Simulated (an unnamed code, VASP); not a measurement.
**Sc3AlP in VASP and in the unnamed code**

```
Sc Al P
1.0
     4.85914    0.00000    0.00000
     0.00000    4.85914    0.00000
     0.00000    0.00000    4.85914
Sc Al P
3 1 1
Direct
  0.50000 0.00000 0.00000
  0.00000 0.50000 0.00000
  0.00000 0.00000 0.50000
  0.50000 0.50000 0.50000
  0.00000 0.00000 0.00000
```

Change from the starting cell: species swapped into the MgNi3B type (Pm-3m, No. 221).

Alike in both runs: functional PBE; k mesh 4 × 4 × 4; occupations gaussian, width 0.1 eV; no spin polarisation.

The unnamed code relaxed the structure, and its values are those at the end. VASP's run is a single point on that final structure, the one shown.

```csv
,VASP,unnamed code
version,VASP 6.6.1,unnamed code
potentials or method,"VASP PAW PBE potentials, release 64 (Sc_sv, Al, P)","scalar-relativistic, plane waves, PAW"
plane-wave cutoff (eV),520,420
valence electrons in the cell,41,41
```

The unnamed code gave:

```
gap on the k mesh at the Fermi level (eV) : none
pressure (GPa)                            : 0.0
```

Problem. Estimate VASP's values.

Solution. gap on the k mesh at the Fermi level (eV): none; pressure (GPa): 0.1.

A gap of «none» marks a metal or a gap that the smearing closes. With one functional, cell and mesh, what is left measures potentials, basis and numerics.

Time and hardware:

|  | VASP | unnamed code |
| --- | --- | --- |
| wall time | not given | 11 s |
| run on | 1 core | 1 thread |
| processor | AMD EPYC 7R13 (Zen 3) | Intel Xeon Platinum 8259CL (Skylake/Cascade Lake) |
| launch command | `mpirun -np 1 vasp_std > vasp.out` | `dft run input.yaml --threads 1 --pin off --max-ram 2560MiB --backend cpu --events-out ev --progress --plain --runs-dir out` |

Each run was timed once on a shared host, so it is rough. The unnamed code's time covers its whole relaxation, of 5 steps. The unnamed code was a development build. These times show the scale of the cost.
